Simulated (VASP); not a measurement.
# Mo (Im-3m) in VASP: further runs, part 2 of 2

VASP 6.6.1. The steps go on from the part before.

## Step 3: Relaxation of cell and atoms, LDA

This run uses another cell than the first one, of 15.59 Å³/atom.

The input, INCAR:

```
ALGO = Normal
EDIFF = 1E-7
EDIFFG = -0.01
ENCUT = 500
GGA = CA
GGA_COMPAT = F
IBRION = 2
ISIF = 3
ISMEAR = -1
LASPH = T
LCHARG = F
LREAL = F
LWAVE = F
NELM = 120
NELMIN = 4
NSW = 80
PREC = Accurate
SIGMA = 0.1
```

The input, KPOINTS:

```
k-points
0
Gamma
  14 14 14
```

The input, POSCAR:

```
Mo
1.0
   -1.5736500000      1.5736500000      1.5736500000
    1.5736500000     -1.5736500000      1.5736500000
    1.5736500000      1.5736500000     -1.5736500000
Mo
1
Direct
    0.0000000000      0.0000000000      0.0000000000
```

Potentials or basis: VASP PAW LDA potentials, release 64 (Mo_sv).

The run is started by

```
$ cat potpaw_LDA.64/Mo_sv/POTCAR > POTCAR
$ mpirun -np 1 vasp_std > vasp.out
```

OUTCAR:

```text
EDIFF = 1E-7
   EDIFFG = -0.01
   ENCUT = 500
   GGA = CA
   IBRION = 2
   ISIF = 3
   ISMEAR = -1
   LASPH = T
   LREAL = F
   NELM = 120
   NELMIN = 4
   NSW = 80
   PREC = Accurate

 ion  position               nearest neighbor table
   1  0.000  0.000  0.000-

  LATTYP: Found a body centered cubic cell.
 ALAT       =     3.1473000000

  Lattice vectors:

 A1 = (  -1.5736500000,   1.5736500000,   1.5736500000)
 A2 = (   1.5736500000,  -1.5736500000,   1.5736500000)
 A3 = (   1.5736500000,   1.5736500000,  -1.5736500000)

Analysis of symmetry for initial positions (statically):
=====================================================================
 Subroutine PRICEL returns:
 Original cell was already a primitive cell.

 Routine SETGRP: Setting up the symmetry group for a
 body centered cubic supercell.

 Subroutine GETGRP returns: Found 48 space group operations
 (whereof 48 operations were pure point group operations)
 out of a pool of 48 trial point group operations.

The static configuration has the point symmetry O_h .

Analysis of symmetry for dynamics (positions and initial velocities):
=====================================================================
 Subroutine PRICEL returns:
 Original cell was already a primitive cell.

 Routine SETGRP: Setting up the symmetry group for a
 body centered cubic supercell.

 Subroutine GETGRP returns: Found 48 space group operations
 (whereof 48 operations were pure point group operations)
 out of a pool of 48 trial point group operations.

The dynamic configuration has the point symmetry O_h .

 Subroutine INISYM returns: Found 48 space group operations
 (whereof 48 operations are pure point group operations),
 and found     1 'primitive' translations

----------------------------------------------------------------------------------------

                                     Primitive cell

  volume of cell :      15.5878
[... 126 lines left out ...]

 number of electron      14.0000001 magnetization

 Free energy of the ion-electron system (eV)
  ---------------------------------------------------
  ext. energy  EPLUGINS =         0.00000000
  ---------------------------------------------------
  free energy    TOTEN  =       -12.12050779 eV

  energy without entropy =      -12.09127578  energy(sigma->0) =      -12.10589178

------------------------ aborting loop because EDIFF is reached ----------------------------------------

  FORCE on cell =-STRESS in cart. coord.  units (eV):
  Direction    XX          YY          ZZ          XY          YZ          ZX
  --------------------------------------------------------------------------------------
  -------------------------------------------------------------------------------------
  Total       -0.7562220     -0.7562220     -0.7562220     -0.0000000      0.0000000      0.0000000
  in kB      -77.7276357    -77.7276357    -77.7276357     -0.0000000      0.0000000      0.0000000
  external PRESSURE =     -77.7276357 kB  Pullay stress =       0.0000000 kB
[... 92 lines left out ...]
--------------------------------------- Ionic step        4  -------------------------------------------

 number of electron      13.9999996 magnetization

 Free energy of the ion-electron system (eV)
  ---------------------------------------------------
  ext. energy  EPLUGINS =         0.00000000
  ---------------------------------------------------
  free energy    TOTEN  =       -12.13136960 eV

  energy without entropy =      -12.10165829  energy(sigma->0) =      -12.11651395

 E-fermi :  13.0072     XC(G=0): -13.7793

 val. band max:       12.9971235633   @ k =  -0.2857   0.3571   0.2143
 cond. band min:      13.0253545530   @ k =  -0.1429   0.2143   0.0714
 fundamental gap:      0.0282309896
 Fermi energy:        13.0071667791

 k-point     1 :       0.0000    0.0000    0.0000
  band No.  band energies     occupation
      1     -47.9709      2.00000
      2     -21.3345      2.00000
      3     -21.3345      2.00000
      4     -21.3345      2.00000
      5       5.6513      2.00000
      6      11.5367      2.00000
      7      11.5367      2.00000
      8      11.5367      2.00000
      9      14.6578      0.00000
     10      14.6578      0.00000
     11      27.8470      0.00000
[... 309 lines left out ...]
 k-point    24 :       0.3571    0.2857    0.0000
  band No.  band energies     occupation
      1     -47.6266      2.00000
      2     -22.5396      2.00000
      3     -22.2994      2.00000
      4     -21.5308      2.00000
      5       8.9447      2.00000
      6      10.2209      2.00000
      7      11.0228      2.00000
      8      14.9247      0.00000
      9      15.4472      0.00000
     10      22.7499      0.00000
     11      23.4391      0.00000

 [... further k-points ...]

------------------------ aborting loop because EDIFF is reached ----------------------------------------

  FORCE on cell =-STRESS in cart. coord.  units (eV):
  Direction    XX          YY          ZZ          XY          YZ          ZX
  --------------------------------------------------------------------------------------
  -------------------------------------------------------------------------------------
  Total       -0.0029451     -0.0029451     -0.0029451     -0.0000000      0.0000000     -0.0000000
  in kB       -0.3114238     -0.3114238     -0.3114238     -0.0000000      0.0000000     -0.0000000
  external PRESSURE =      -0.3114238 kB  Pullay stress =       0.0000000 kB
[... 16 lines left out ...]
  FREE ENERGIE OF THE ION-ELECTRON SYSTEM (eV)
  ---------------------------------------------------
  free  energy   TOTEN  =       -12.1313695996 eV

  energy  without entropy=      -12.1016582930  energy(sigma->0) =      -12.11651395

 reached required accuracy - stopping structural energy minimisation
```

OSZICAR:

```text
N       E                     dE             d eps       ncg     rms          rms(c)
DAV:   1     0.909587778102E+02    0.90959E+02   -0.79801E+03  2299   0.127E+03
DAV:   2    -0.115404632528E+02   -0.10250E+03   -0.99212E+02  2417   0.346E+02
[... 29 lines left out ...]
   3 F= -.12131357E+02 E0= -.12116508E+02  d E =-.108487E-01
       N       E                     dE             d eps       ncg     rms          rms(c)
DAV:   1    -0.121315123595E+02   -0.15585E-03   -0.35739E-03  2381   0.879E-01    0.146E-01
DAV:   2    -0.121313764368E+02    0.13592E-03   -0.29539E-04  2375   0.230E-01    0.214E-02
DAV:   3    -0.121313681277E+02    0.83090E-05   -0.39148E-05  2487   0.813E-02    0.224E-02
DAV:   4    -0.121313696019E+02   -0.14741E-05   -0.80880E-07  2357   0.101E-02    0.826E-04
DAV:   5    -0.121313695996E+02    0.22776E-08   -0.62652E-08  1429   0.339E-03
   4 F= -.12131370E+02 E0= -.12116514E+02  d E =-.108618E-01
```

CONTCAR:

```text
Mo
   1.00000000000000
    -1.5588415776545503    1.5588415776545503    1.5588415776545503
     1.5588415776545503   -1.5588415776545503    1.5588415776545503
     1.5588415776545503    1.5588415776545503   -1.5588415776545503
  Mo
     1
Direct
     0.0000000000000000    1.0000000000000000    1.0000000000000000

  0.00000000E+00  0.00000000E+00  0.00000000E+00
```

It took 39 s on 1 thread of Intel Xeon (Emerald Rapids), shared host; peak memory 0.13 GiB.

Results:

* Free energy: -12.1314 eV
* Relaxed volume: 15.15 Å³/atom
* Relaxed cell: a = 2.700 Å, b = 2.700 Å, c = 2.700 Å, α = 109.47°, β = 109.47°, γ = 109.47°
* Space group after relaxing (to 0.1 Å): Im-3m (No. 229)
* Energy gained by relaxing: 10.9 meV/atom
* Ionic steps: 4
* Pressure after relaxing: 0.0 GPa
* Band gap on the k mesh: zero (bands 7 and 8 overlap by 5.63 eV)

Step by step:
```csv
step,energy change (eV),largest force (eV/Å),pressure (GPa),volume (Å³)
1,0.0000,0.0000,-7.77,15.59
2,0.0889,0.0000,28.38,13.94
3,-0.0108,0.0000,-0.28,15.17
4,-0.0109,0.0000,-0.03,15.15
```

Final structure:
```
CELL_PARAMETERS angstrom
-1.55884 1.55884 1.55884
1.55884 -1.55884 1.55884
1.55884 1.55884 -1.55884
ATOMIC_POSITIONS crystal
Mo 0.00000 0.00000 0.00000
```

LDA usually gives volumes a few per cent too small. Zero-point motion and thermal expansion aren't in these numbers.

## Step 4: Single point, LDA

The input, INCAR:

```
ALGO = Normal
EDIFF = 1E-6
ENCUT = 500
GGA_COMPAT = F
ISIF = 2
ISMEAR = -1
LASPH = T
LCHARG = F
LREAL = F
LWAVE = F
NBANDS = 13
NELM = 120
PREC = Accurate
SIGMA = 0.1
```

KPOINTS is that of step 3.

The input, POSCAR:

```
Mo
1.0
   -1.5566545707      1.5566545707      1.5566545707
    1.5566545707     -1.5566545707      1.5566545707
    1.5566545707      1.5566545707     -1.5566545707
Mo
1
Direct
    0.0000000000      0.0000000000      0.0000000000
```

Potentials or basis: VASP PAW LDA potentials, release 64 (Mo_sv).

The run is started by

```
$ cat potpaw_LDA.64/Mo_sv/POTCAR > POTCAR
$ mpirun -np 1 vasp_std > vasp.out
```

OUTCAR:

```text
EDIFF = 1E-6
   ENCUT = 500
   ISIF = 2
   ISMEAR = -1
   LASPH = T
   LREAL = F
   NELM = 120
   PREC = Accurate

 ion  position               nearest neighbor table
   1  0.000  0.000  0.000-

  LATTYP: Found a body centered cubic cell.
 ALAT       =     3.1133091414

  Lattice vectors:

 A1 = (  -1.5566545707,   1.5566545707,   1.5566545707)
 A2 = (   1.5566545707,  -1.5566545707,   1.5566545707)
 A3 = (   1.5566545707,   1.5566545707,  -1.5566545707)

Analysis of symmetry for initial positions (statically):
=====================================================================
 Subroutine PRICEL returns:
 Original cell was already a primitive cell.

 Routine SETGRP: Setting up the symmetry group for a
 body centered cubic supercell.

 Subroutine GETGRP returns: Found 48 space group operations
 (whereof 48 operations were pure point group operations)
 out of a pool of 48 trial point group operations.

The static configuration has the point symmetry O_h .

Analysis of symmetry for dynamics (positions and initial velocities):
=====================================================================
 Subroutine PRICEL returns:
 Original cell was already a primitive cell.

 Routine SETGRP: Setting up the symmetry group for a
 body centered cubic supercell.

 Subroutine GETGRP returns: Found 48 space group operations
 (whereof 48 operations were pure point group operations)
 out of a pool of 48 trial point group operations.

The dynamic configuration has the point symmetry O_h .

 Subroutine INISYM returns: Found 48 space group operations
 (whereof 48 operations are pure point group operations),
 and found     1 'primitive' translations

----------------------------------------------------------------------------------------

                                     Primitive cell

  volume of cell :      15.0882

  direct lattice vectors                    reciprocal lattice vectors
[... 110 lines left out ...]
   GGA     = CA    functional components
   LHFCALC =     F    Hartree Fock is set to
   AEXX    =    0.0000 exact exchange contribution
   IVDW    =     0    specifies the selected vdW correction
   LEPSILON=     F    determine dielectric tensor
   LRPA    =     F    only Hartree local field effects (RPA)
 non-spin polarized calculation
  energy-cutoff  :      500.00
  volume of cell :       15.09
 maximum number of plane-waves:       394
   NGX =  9   NGY =  9   NGZ =  9

 number of electron      13.9999996 magnetization

 Free energy of the ion-electron system (eV)
  ---------------------------------------------------
  ext. energy  EPLUGINS =         0.00000000
  ---------------------------------------------------
  free energy    TOTEN  =       -12.13086389 eV

  energy without entropy =      -12.10108228  energy(sigma->0) =      -12.11597308

 E-fermi :  13.0784     XC(G=0): -13.8031

 val. band max:       13.0672819666   @ k =  -0.2857   0.3571   0.2143
 cond. band min:      13.0919782962   @ k =  -0.1429   0.2143   0.0714
 fundamental gap:      0.0246963296
 Fermi energy:        13.0784317339

 k-point     1 :       0.0000    0.0000    0.0000
  band No.  band energies     occupation
      1     -47.9019      2.00000
      2     -21.2545      2.00000
      3     -21.2545      2.00000
      4     -21.2545      2.00000
      5       5.7087      2.00000
      6      11.5985      2.00000
      7      11.5985      2.00000
      8      11.5985      2.00000
      9      14.7360      0.00000
     10      14.7360      0.00000
     11      27.9226      0.00000
     12      27.9226      0.00000
     13      27.9226      0.00000
[... 354 lines left out ...]
  band No.  band energies     occupation
      1     -47.5517      2.00000
      2     -22.4756      2.00000
      3     -22.2323      2.00000
      4     -21.4535      2.00000
      5       8.9943      2.00000
      6      10.2796      2.00000
      7      11.0874      2.00000
      8      15.0060      0.00000
      9      15.5326      0.00000
     10      22.8684      0.00000
     11      23.5577      0.00000
     12      25.0160      0.00000
     13      30.6809      0.00000

 [... further k-points ...]

------------------------ aborting loop because EDIFF is reached ----------------------------------------

  FORCE on cell =-STRESS in cart. coord.  units (eV):
  Direction    XX          YY          ZZ          XY          YZ          ZX
  --------------------------------------------------------------------------------------
  -------------------------------------------------------------------------------------
  Total        0.1130077      0.1130077      0.1130077     -0.0000000     -0.0000000      0.0000000
  in kB       12.0000162     12.0000162     12.0000162     -0.0000000     -0.0000000      0.0000000
  external PRESSURE =      12.0000162 kB  Pullay stress =       0.0000000 kB

 VOLUME and BASIS-vectors are now :
 -----------------------------------------------------------------------------
  energy-cutoff  :      500.00
  volume of cell :       15.09
      direct lattice vectors                 reciprocal lattice vectors
    -1.556654571  1.556654571  1.556654571     0.000000000  0.321201639  0.321201639
     1.556654571 -1.556654571  1.556654571     0.321201639  0.000000000  0.321201639
     1.556654571  1.556654571 -1.556654571     0.321201639  0.321201639  0.000000000

 POSITION                                       TOTAL-FORCE (eV/Angst)
 -----------------------------------------------------------------------------------
      0.00000      0.00000      0.00000        -0.000000     -0.000000      0.000000
 -----------------------------------------------------------------------------------
    total drift:                                0.000000     -0.000000     -0.000000

  FREE ENERGIE OF THE ION-ELECTRON SYSTEM (eV)
  ---------------------------------------------------
  free  energy   TOTEN  =       -12.1308638865 eV

  energy  without entropy=      -12.1010822818  energy(sigma->0) =      -12.11597308
```

It took 12 s on 1 thread of Intel Xeon 8481C, shared host; peak memory 0.13 GiB.

What came out:

- Free energy: -12.1309 eV
- Pressure: 1.2 GPa
- Band gap on the k mesh: zero (bands 7 and 8 overlap by 5.66 eV)

## Step 5: The runs side by side

```csv
task,cell,k mesh,gap on the mesh (eV),pressure (GPa)
single point,"a = 2.696 Å, angles 109.5°, 1 atom",23 × 23 × 23,none,0.7
relaxation of cell and atoms,"relaxed from a = 2.726 Å, angles 109.5°, 1 atom",14 × 14 × 14,none,0.0
single point,"a = 2.696 Å, angles 109.5°, 1 atom",14 × 14 × 14,none,1.2
```

Alike in all rows: level LDA; potentials or basis VASP PAW LDA potentials, release 64 (Mo_sv); no spin polarisation; cutoff (eV) 500; smearing fermi-dirac 0.1 eV.

Total energies depend on the potentials used, so only differences within one code and one set of settings carry meaning.

The gap in the log of VASP goes by the Fermi energy; the results here count the filled bands.